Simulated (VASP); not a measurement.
# Ti36O (a cell with a defect) in VASP: notebook, part 2 of 2

VASP 6.6.1. Earlier steps stand in the parts before.

**3. Single point, PBE**

Input file INCAR:

```
SYSTEM = Ti36O
PREC = Accurate
ENCUT = 520
EDIFF = 1E-6
ISMEAR = 1
SIGMA = 0.1
LREAL = Auto
LASPH = .TRUE.
NELM = 60
ALGO = Normal
ISIF = 2
LWAVE = .FALSE.
LCHARG = .TRUE.
GGA = PE
LELF = .TRUE.
LVHAR = .TRUE.
NBANDS = 243
LUSENCCL = .FALSE.
```

Input file KPOINTS:

```
Automatic mesh
0
G
  2 2 2
  0 0 0
```

Input file POSCAR:

```
Ti36O
1.0
    8.8180724700      0.0000000900      0.0000000000
   -4.4090363100      7.6366747300      0.0000000000
    0.0000000000      0.0000000000      9.2970418700
Ti O
36 1
Direct
    0.1108737450      0.2224206641      0.1203394943
    0.2220148678      0.1109001142      0.3797957611
    0.1091925266      0.2212392487      0.6254189426
    0.2209893293      0.1091578510      0.8749180203
    0.1101791630      0.5569644379      0.1227651032
    0.2222724364      0.4446345849      0.3800721352
    0.1097415580      0.5566389662      0.6250918211
    0.2210361613      0.4454293777      0.8748601693
    0.1097910470      0.8865809976      0.1225370698
    0.2209723589      0.7773178680      0.3764581257
    0.1099204764      0.8867915915      0.6249958601
    0.2227955845      0.7781614559      0.8752605032
    0.4444431080      0.2222491689      0.1202388216
    0.5566319536      0.1099951583      0.3775597375
    0.4450920375      0.2209515913      0.6254026848
    0.5565318569      0.1099265471      0.8751401938
    0.4444396639      0.5556238148      0.1202565114
    0.5554470306      0.4444216895      0.3800893666
    0.4455622953      0.5578277284      0.6255907359
    0.5575733418      0.4453206620      0.8747568829
    0.4454792927      0.8896016218      0.1238898000
    0.5565579797      0.7798870074      0.3774360293
    0.4440456548      0.8885651708      0.6247807316
    0.5566163942      0.7801892736      0.8753740992
    0.7770511315      0.2210353431      0.1238164430
    0.8865209102      0.1100098053      0.3776752905
    0.7780720708      0.2229822597      0.6249547628
    0.8866220956      0.1100017651      0.8751848773
    0.7798476867      0.5568335806      0.1227974424
    0.8894652621      0.4456219957      0.3762967932
    0.7800969027      0.5565302378      0.6249715066
    0.8886399535      0.4441334446      0.8755990712
    0.7773207013      0.8897231659      0.1238449639
    0.8893980391      0.7772296962      0.3764543660
    0.7778096027      0.8885773273      0.6248482858
    0.8882948082      0.7778855028      0.8752756262
    0.3332270058      0.3333165978      0.2501127759
```

Potentials or basis: VASP PAW PBE potentials, release 64 (Ti_sv, O).

On the command line:

```
> cat potpaw_PBE.64/Ti_sv/POTCAR potpaw_PBE.64/O/POTCAR > POTCAR
> mpirun -np 1 vasp_std > vasp.out
```

Run time: 9.1 min. Hardware: 1 × NVIDIA H100 80GB with 1 thread of Intel Xeon Platinum 8481C at 2.70GHz (Sapphire Rapids), shared host; peak memory 2 GiB.

Results (log left out):

| Item | Value |
| --- | --- |
| Free energy | -292.4021 eV |
| Pressure | 0.4 GPa |
| Largest force | 0.054 eV/Å |
| Band gap on the k mesh | zero (bands 219 and 220 overlap by 0.16 eV) |

Forces in eV/Å, atoms in the order of the input:
```
Ti  -0.034 -0.015 -0.036
Ti   0.003 -0.036  0.038
Ti  -0.005  0.004 -0.003
Ti   0.016  0.002 -0.002
Ti   0.002 -0.001  0.002
Ti  -0.031  0.022  0.038
Ti   0.005 -0.001 -0.004
Ti  -0.007 -0.004 -0.009
Ti   0.006  0.005  0.002
Ti  -0.003 -0.011 -0.012
Ti   0.008 -0.008  0.002
Ti   0.001  0.002 -0.005
Ti   0.033 -0.015 -0.033
Ti   0.003  0.008 -0.002
Ti   0.003 -0.003  0.000
Ti   0.001  0.001  0.003
Ti  -0.014  0.039 -0.025
Ti   0.038  0.009  0.038
Ti  -0.001  0.007  0.001
Ti   0.001  0.005  0.004
Ti   0.001 -0.008  0.002
Ti  -0.006  0.009 -0.003
Ti  -0.003  0.002 -0.004
Ti  -0.005  0.007 -0.003
Ti   0.002 -0.006  0.007
Ti  -0.004  0.008  0.001
Ti   0.004  0.000  0.003
Ti  -0.008  0.001 -0.001
Ti   0.009 -0.004  0.002
Ti  -0.007 -0.002 -0.003
Ti   0.004  0.004 -0.002
Ti   0.001 -0.001  0.002
Ti  -0.004 -0.004  0.001
Ti  -0.002 -0.007 -0.004
Ti  -0.010 -0.004  0.002
Ti   0.006 -0.007  0.000
O   -0.002  0.002  0.003
```

Stress tensor (GPa, compression positive):
```
-0.04 -0.01 -0.01
-0.01 -0.03  0.01
-0.01  0.01  1.31
```

Levels at points of the mesh, in eV from the Fermi level:
| k point | band 217 | band 218 | band 219 | band 220 | band 221 | band 222 | band 223 | band 224 |
| --- | --- | --- | --- | --- | --- | --- | --- | --- |
| (0.00, 0.00, 0.00) | -0.30 | -0.27 | -0.27 | -0.13 | 0.12 | 0.15 | 0.15 | 0.24 |
| (0.50, 0.00, 0.00) | -0.27 | -0.18 | -0.06 | -0.03 | 0.03 | 0.05 | 0.06 | 0.08 |
| (0.00, 0.50, 0.00) | -0.27 | -0.18 | -0.06 | -0.03 | 0.03 | 0.05 | 0.06 | 0.08 |
| (0.50, 0.50, 0.00) | -0.27 | -0.18 | -0.06 | -0.03 | 0.03 | 0.05 | 0.06 | 0.08 |
| (0.00, 0.00, 0.50) | -0.08 | -0.08 | -0.05 | -0.05 | -0.05 | -0.05 | 0.12 | 0.12 |
| (0.50, 0.00, 0.50) | -0.02 | 0.02 | 0.04 | 0.09 | 0.12 | 0.13 | 0.13 | 0.16 |
| (0.00, 0.50, 0.50) | -0.02 | 0.02 | 0.04 | 0.09 | 0.12 | 0.13 | 0.14 | 0.15 |
| (0.50, 0.50, 0.50) | -0.02 | 0.02 | 0.04 | 0.09 | 0.12 | 0.13 | 0.13 | 0.16 |

Caveat: the k points lie up to 0.41 Å⁻¹ apart.

**4. Single point, PBE**

Input file INCAR:

```
PREC = Accurate
ENCUT = 520
EDIFF = 1E-7
ISMEAR = 1
SIGMA = 0.1
LREAL = Auto
LASPH = True
NELM = 60
ALGO = Normal
ISIF = 2
LWAVE = False
LCHARG = False
GGA = PE
NBANDS = 243
LUSENCCL = False
```

Input file KPOINTS:

```
Automatic mesh
0
Gamma
  2 2 2
```

Input file POSCAR:

```
Ti36O
1.0
    8.8180724700      0.0000000900      0.0000000000
   -4.4090363100      7.6366747300      0.0000000000
    0.0000000000      0.0000000000      9.2970418700
Ti O
36 1
Direct
    0.1085325852      0.2218426279      0.1248373425
    0.2223570404      0.1116347115      0.3698807694
    0.1111953996      0.2215969712      0.6305193719
    0.2208608938      0.1084001885      0.8764833066
    0.1108966744      0.5573226752      0.1254662522
    0.2212756653      0.4439763510      0.3707642762
    0.1088359458      0.5560730475      0.6279382283
    0.2214297230      0.4456362357      0.8751131934
    0.1094222482      0.8859061345      0.1259209129
    0.2211580160      0.7769701067      0.3744528688
    0.1102530749      0.8875394370      0.6274830297
    0.2221795612      0.7780612885      0.8748298775
    0.4464517790      0.2221481233      0.1251146350
    0.5560104296      0.1097882232      0.3733932845
    0.4436342135      0.2221371238      0.6304496723
    0.5570671419      0.1105816314      0.8750380082
    0.4446216064      0.5568980100      0.1255056196
    0.5557347778      0.4448070751      0.3707274903
    0.4443709889      0.5564376002      0.6298523855
    0.5569645499      0.4458765196      0.8751928962
    0.4434436142      0.8896476805      0.1253414813
    0.5563265067      0.7803831066      0.3720729721
    0.4457384079      0.8891536172      0.6269339303
    0.5562681623      0.7795036662      0.8758617111
    0.7774619482      0.2220019825      0.1261806730
    0.8867905178      0.1099292493      0.3732493678
    0.7775029335      0.2219984470      0.6264886274
    0.8860287452      0.1101707157      0.8749485174
    0.7793923460      0.5575602052      0.1251918639
    0.8892145206      0.4461682657      0.3735102034
    0.7800063573      0.5563021970      0.6281209746
    0.8882627341      0.4435985609      0.8759827173
    0.7788376647      0.8893362844      0.1254010702
    0.8888196519      0.7770745946      0.3744512554
    0.7759448241      0.8890268566      0.6265992002
    0.8890149030      0.7785977707      0.8746970395
    0.3332224532      0.3335730616      0.5003362430
```

Potentials or basis: VASP PAW PBE potentials, release 64 (Ti_sv, O).

On the command line:

```
> cat potpaw_PBE.64/Ti_sv/POTCAR potpaw_PBE.64/O/POTCAR > POTCAR
> mpirun -np 1 vasp_std > vasp.out
```

OUTCAR:

```text
PREC = Accurate
   ENCUT = 520
   EDIFF = 1E-7
   ISMEAR = 1
   LREAL = Auto
   LASPH = True
   NELM = 60
   ISIF = 2
   GGA = PE

 ion  position               nearest neighbor table
   1  0.109  0.222  0.125-   6 2.85   2 2.85  26 2.86  28 2.88   4 2.88   8 2.88  33 2.92  25 2.92

   2  0.222  0.112  0.370-  37 2.08  13 2.85   9 2.85   1 2.85
   3  0.111  0.222  0.631-  37 2.08   8 2.85  28 2.85   4 2.85
   4  0.221  0.108  0.876-   3 2.85  15 2.85  11 2.86   9 2.87   1 2.88  13 2.88  36 2.92  12 2.92
[... 31 lines left out ...]
  29  0.779  0.558  0.125-  18 2.85  34 2.86  30 2.86  32 2.87  36 2.88  20 2.88   9 2.90
  30  0.889  0.446  0.374-  29 2.86   5 2.86  25 2.87   7 2.90  31 2.90  27 2.91  34 2.92
  31  0.780  0.556  0.628-  36 2.85  32 2.86  20 2.86  34 2.90  30 2.90   7 2.90  11 2.92
  32  0.888  0.444  0.876-   7 2.86  31 2.86  27 2.87  29 2.87   5 2.88  25 2.88
  33  0.779  0.889  0.125-  22 2.85  26 2.85  34 2.87  28 2.88  24 2.88  36 2.88   1 2.92
  34  0.889  0.777  0.374-   9 2.86  29 2.86  33 2.87  11 2.90  31 2.90  35 2.91  30 2.92
  35  0.776  0.889  0.627-  28 2.86  24 2.86  36 2.87  26 2.90  22 2.90  34 2.91  23 2.91
  36  0.889  0.779  0.875-  11 2.85  31 2.85  35 2.87  29 2.88  33 2.88   9 2.88   4 2.92
  37  0.333  0.334  0.500-  15 2.08   6 2.08  18 2.08   3 2.08   2 2.08  19 2.08

  LATTYP: Found a hexagonal cell.
[... 249 lines left out ...]
      4     -48.4035      2.00000
      5     -48.3878      2.00000
      6     -48.3826      2.00000
[... 1861 lines left out ...]
    230       8.7755     -0.00050
    231       8.8452     -0.00001
 [bands above 231 left out]

------------------------ aborting loop because EDIFF is reached ----------------------------------------

  FORCE on cell =-STRESS in cart. coord.  units (eV):
  Direction    XX          YY          ZZ          XY          YZ          ZX
  --------------------------------------------------------------------------------------
  -------------------------------------------------------------------------------------
  Total       -0.1343698     -0.0975885      4.9179298     -0.0237413     -0.0004137     -0.0298926
  in kB       -0.3438662     -0.2497390     12.5854909     -0.0607564     -0.0010588     -0.0764983
  external PRESSURE =       3.9972953 kB  Pullay stress =       0.0000000 kB

 VOLUME and BASIS-vectors are now :
 -----------------------------------------------------------------------------
  energy-cutoff  :      520.00
  volume of cell :      626.07
      direct lattice vectors                 reciprocal lattice vectors
     8.818072470  0.000000090  0.000000000     0.113403467  0.065473524 -0.000000000
    -4.409036310  7.636674730  0.000000000    -0.000000001  0.130947046  0.000000000
     0.000000000  0.000000000  9.297041870     0.000000000 -0.000000000  0.107561095

 POSITION                                       TOTAL-FORCE (eV/Angst)
 -----------------------------------------------------------------------------------
     -0.02106      1.69414      1.16062        -0.002680      0.005289     -0.005958
      1.46856      0.85252      3.43880         0.004427     -0.032342     -0.025515
      0.00350      1.69226      5.86197        -0.040403     -0.011508      0.024567
      1.46963      0.82782      8.14870         0.001845     -0.001735     -0.001475
     -1.47936      4.25609      1.16646        -0.009566      0.001218     -0.006676
     -0.00628      3.39050      3.44701        -0.039849      0.022713     -0.023618
[... 29 lines left out ...]
      4.40653      5.94590      8.13209        -0.003509     -0.008098     -0.010198
      1.46764      2.54739      4.65165         0.002324      0.005821      0.002073
 -----------------------------------------------------------------------------------
    total drift:                               -0.020341     -0.046852     -0.014463

  FREE ENERGIE OF THE ION-ELECTRON SYSTEM (eV)
  ---------------------------------------------------
  free  energy   TOTEN  =      -292.4025788961 eV

  energy  without entropy=     -292.4124611943  energy(sigma->0) =     -292.40587300
```

It took 8.4 min on 1 × NVIDIA H100 80GB with 1 thread of Intel Xeon Platinum 8481C at 2.70GHz (Sapphire Rapids), shared host; peak memory 2 GiB.

What came out:

```
Free energy            : -292.4026 eV
Pressure               : 0.4 GPa
Largest force          : 0.052 eV/Å
Band gap on the k mesh : zero (bands 219 and 220 overlap by 0.16 eV)
```

Forces on the atoms (eV/Å):
```
Ti  -0.003  0.005 -0.006
Ti   0.004 -0.032 -0.026
Ti  -0.040 -0.012  0.025
Ti   0.002 -0.002 -0.001
Ti  -0.010  0.001 -0.007
Ti  -0.040  0.023 -0.024
Ti   0.003  0.011 -0.001
Ti  -0.009 -0.004  0.003
Ti   0.003 -0.004  0.001
Ti   0.000 -0.001 -0.001
Ti   0.008 -0.013 -0.012
Ti  -0.007  0.011 -0.002
Ti  -0.002 -0.017  0.003
Ti   0.001  0.001  0.000
Ti   0.038 -0.018  0.021
Ti   0.005 -0.004 -0.002
Ti  -0.001 -0.005 -0.007
Ti   0.028  0.015 -0.023
Ti   0.020  0.027  0.031
Ti  -0.001  0.002  0.011
Ti   0.006 -0.008 -0.006
Ti   0.002  0.024  0.005
Ti  -0.005  0.008  0.001
Ti  -0.004  0.011 -0.007
Ti  -0.003  0.005  0.000
Ti  -0.012  0.002  0.005
Ti  -0.004 -0.004 -0.005
Ti  -0.004  0.002  0.000
Ti   0.012 -0.003  0.000
Ti   0.005  0.001  0.003
Ti   0.017  0.005  0.002
Ti  -0.005 -0.005  0.004
Ti  -0.012 -0.008  0.018
Ti   0.003 -0.014 -0.001
Ti   0.003  0.002  0.005
Ti  -0.004 -0.008 -0.010
O    0.002  0.006  0.002
```

Stress tensor (GPa, compression positive):
```
-0.03 -0.01 -0.01
-0.01 -0.02  0.00
-0.01  0.00  1.26
```

Caveat: the k points lie up to 0.41 Å⁻¹ apart.
